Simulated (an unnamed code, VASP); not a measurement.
One calculation of MgS, two programs

File INCAR:

```
  PREC = Accurate
  ENCUT = 600
  EDIFF = 1E-6
  ISMEAR = -1
  SIGMA = 0.02
  LREAL = F
  LASPH = T
  NELM = 60
  ALGO = Normal
  ISIF = 3
  LWAVE = F
  LCHARG = F
  IBRION = 2
  NSW = 80
  EDIFFG = -0.01
```

The input KPOINTS:

```
Automatic mesh
0
Gamma
  8 8 8
```

Contents of POSCAR:

```
MgS
1.0
    0.0000000000      2.6016500000      2.6016500000
    2.6016500000      0.0000000000      2.6016500000
    2.6016500000      2.6016500000      0.0000000000
Mg S
1 1
Direct
    0.0000000000      0.0000000000      0.0000000000
    0.5000000000      0.5000000000      0.5000000000
```

Input for the unnamed code:

```yaml
crystal:
  lattice:
    - [0.0, 2.60165, 2.60165]
    - [2.60165, 0.0, 2.60165]
    - [2.60165, 2.60165, 0.0]
  atoms:
    - { symbol: Mg, position: [0.0, 0.0, 0.0] }
    - { symbol: S, position: [0.5, 0.5, 0.5] }
  symmetry: { tolerance: 0.0003 }
hamiltonian:
  xc: lda
  pseudopotentials: { kind: paw, paw: { folder: soft_1 } }
basis:
  ecutwfc: 420
magnetization:
  spin_polarized: false
scf:
  occupations: { method: fermi_dirac, width: 0.02 }
kpoints:
  mp_grid: { grid: [8, 8, 8], shift: [0, 0, 0] }
output:
  forces: true
  stress: true
  eigenvalues: true
relax:
  max_steps: 60
  cell: {}
```

Alike in both runs: task relaxation of cell and atoms; functional LDA; k mesh 8 × 8 × 8; occupations fermi-dirac, width 0.02 eV; no spin polarisation.

|  | VASP | unnamed code |
| --- | --- | --- |
| version | VASP 6.6.1 | unnamed code |
| potentials or method | VASP PAW LDA potentials, release 64 (Mg, S), cutoff 600 eV | PAW plane waves |
| valence electrons in the cell | 8 | 16 |

|  | VASP | unnamed code | unnamed code less VASP |
| --- | --- | --- | --- |
| gap on the k mesh at the Fermi level, each at its own relaxed structure (eV) | 2.66 | 2.65 | -0.013 |
| relaxed volume (Å³/atom) | 16.76 | 16.87 | +0.109 |
| relaxed cell length with the largest relative difference (Å) | 3.619 | 3.627 | +0.0078 |

LDA's correlation is that of Perdew and Zunger in VASP and of Perdew and Wang (1992) in the unnamed code. VASP's potentials hold 8 valence electrons a cell and the unnamed code's 16, so a difference there can come from the potentials and not from the codes.

How long it took:

|  | unnamed code | VASP |
| --- | --- | --- |
| wall time | 1.1 s | not given |
| run on | 2 threads | 1 core |
| processor | AMD EPYC 9R45 (Zen 5) | Intel Xeon 6975P-C (Granite Rapids) |
| launch command | `dft run input.yaml --threads 2 --pin off --max-ram 5632MiB --backend cpu --events-out ev --progress --plain --runs-dir out` | `mpirun -np 1 vasp_std > vasp.out` |

Each time is that of a single run on a host shared with other jobs, which can slow it. The unnamed code's time covers its whole relaxation, of 4 steps. The unnamed code was a development build.
